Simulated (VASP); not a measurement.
**BaH2: single point with PBE**

Crystal: BaH2.

```
Ba H
1.0
     3.27102    0.00000    0.00000
    -1.63551    2.83279    0.00000
     0.00000    0.00000    2.97804
Ba H
1 2
Cartesian
  0.0000 0.0000 0.0000
  0.0000 1.8885 1.4890
  1.6355 0.9443 1.4890
```

* Program: VASP 6.6.1
* Task: single point
* Functional: PBE
* Potentials or basis: VASP PAW PBE potentials, release 64 (Ba_sv, H)
* Cutoff: 500 eV
* k mesh: 6 × 6 × 6
* Occupations: gaussian, width 0.1 eV
* Spin: no spin polarisation
* Dipole correction: no
* Further INCAR settings: ALGO = Normal; EDIFF = 1e-06; NBANDS = 13

The pressure is 53.9 GPa and the band gap on the k mesh is zero (bands 6 and 7 overlap by 2.02 eV).

Stress tensor (GPa, compression positive):
```
53.41  0.00  0.00
 0.00 53.41  0.00
 0.00  0.00 54.88
```

Levels at points of the mesh, in eV from the Fermi level:
```tsv
k point	band 3	band 4	band 5	band 6	band 7	band 8	band 9	band 10
(0.00, 0.00, 0.00)	-12.06	-11.65	-7.28	-1.15	0.45	1.66	1.66	10.68
(0.50, 0.00, 0.00)	-13.10	-10.97	-5.60	-1.93	0.53	4.14	8.77	9.15
(0.00, 0.00, 0.50)	-11.35	-11.35	-3.36	0.47	2.02	3.65	3.65	3.91
(0.50, 0.00, 0.50)	-15.29	-12.29	-8.02	-2.17	-0.56	1.48	10.91	11.39
```

Wall time 11 s on 1 thread of Intel Xeon 8481C, on a shared host, peak memory 0.14 GiB.

Caveat: the k points lie up to 0.37 Å⁻¹ apart, too coarse for converged energies and pressures of a metal; spin-orbit coupling is left out, which moves the levels of the heavy elements.
